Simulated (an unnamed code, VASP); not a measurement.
**HfB12: VASP beside the unnamed code**

```xyz
13
Lattice="-3.0159 3.0159 2.6756 3.0159 -3.0159 2.6756 3.0159 3.0159 -2.6756" Properties=species:S:1:pos:R:3 pbc="T T T"
Hf    0.0000    0.0000    0.0000
B     1.5080   -1.5080    1.3378
B     1.5080    1.5080   -1.3378
B     1.5080    1.5080    1.3378
B    -1.5080    1.5080    1.3378
B     3.8375    0.0000    0.0000
B     0.0000    2.1944    0.0000
B     0.0000    3.8375    0.0000
B     2.1944    0.0000    0.0000
B     1.3865    0.0000    2.6756
B     3.0159    1.6294    0.0000
B     0.0000    1.3865    2.6756
B     1.6294    3.0159    0.0000
```

Change from the starting cell: species swapped into the ScZn12 type (I4/mmm, No. 139).

Alike in both runs: functional PBE; k mesh 6 × 6 × 6; occupations gaussian, width 0.1 eV; no spin polarisation.

The unnamed code relaxed the structure, and its values are those at the end. VASP's run is a single point on that final structure, the one shown.

```csv
,VASP,unnamed code
version,VASP 6.6.1,unnamed code
potentials or method,"VASP PAW PBE potentials, release 64 (Hf_pv, B), cutoff 500 eV","scalar-relativistic, plane waves, PAW"
valence electrons in the cell,46,62
```

```tsv
	VASP	unnamed code	unnamed code less VASP
gap on the k mesh at the Fermi level (eV)	none	none	-
pressure (GPa)	0.2	0.2	-0.01
rms of the force components (eV/Å)	0.005	0.004	-0.0014
```

A gap of «none» marks a metal or a gap that the smearing closes. VASP's potentials hold 46 valence electrons a cell and the unnamed code's 62, so a difference there can come from the potentials and not from the codes.

Neither program's run includes spin-orbit coupling.

Cost of the runs:

|  | VASP | unnamed code |
| --- | --- | --- |
| wall time | not given | 143 s |
| run on | 1 core | 1 thread |
| processor | AMD EPYC 9R14 (Zen 4) | Intel Xeon at 2.7 GHz |
| launch command | `mpirun -np 1 vasp_std > vasp.out` | `dft run input.yaml --threads 1 --pin off --max-ram 2560MiB --backend cpu --events-out ev --progress --plain --runs-dir out` |

Each run was timed once on a shared host, so it is rough. The unnamed code's time covers its whole relaxation, of 14 steps. The unnamed code was a development build. These times show the scale of the cost.
